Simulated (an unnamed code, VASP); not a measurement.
**BaS in VASP and in the unnamed code**

```xyz
2
Lattice="0.0000 3.1938 3.1938 3.1938 0.0000 3.1938 3.1938 3.1938 0.0000" Properties=species:S:1:pos:R:3 pbc="T T T"
Ba    3.1938    3.1938    3.1938
S     0.0000    0.0000    0.0000
```

Alike in both runs: task single point; functional HF; k mesh 4 × 4 × 4; occupations gaussian, width 0.05 eV; no spin polarisation.

```csv
,VASP,unnamed code
version,VASP 6.6.1,unnamed code
potentials or method,"VASP PAW PBE potentials, release 64 (Ba_sv, S)","scalar-relativistic, plane waves, PAW"
plane-wave cutoff (eV),520,420
valence electrons in the cell,16,16
```

The unnamed code gave:

* gap on the k mesh at the Fermi level (eV): 9.11
* least direct gap on the mesh (eV): 9.30
* pressure (GPa): 5.4

**Question.** Which values does VASP return?

**Answer.** gap on the k mesh at the Fermi level (eV): 9.10; least direct gap on the mesh (eV): 9.30; pressure (GPa): 5.6.

VASP's potentials were made for PBE, not for HF. The functional is the same, so the differences come from potentials, cutoffs and numerics. The unnamed code's warnings: stress exchange threshold loose, stress scf threshold loose.

The k mesh is coarse, so the values compare programs but aren't converged. Spin-orbit coupling is off throughout.

Run times:

|  | VASP | unnamed code |
| --- | --- | --- |
| wall time | not given | 8.9 s |
| run on | 1 core | 4 threads |
| processor | AMD EPYC 7R13 (Zen 3) | Arm Neoverse V1 |
| launch command | `mpirun -np 1 vasp_std > vasp.out` | `dft run input.yaml --threads 4 --pin off --max-ram 8192MiB --backend cpu --events-out ev --progress --plain --runs-dir out` |

Each run was timed once on a shared host, so it is rough. A time includes anything else that the run computed. The unnamed code was a development build.
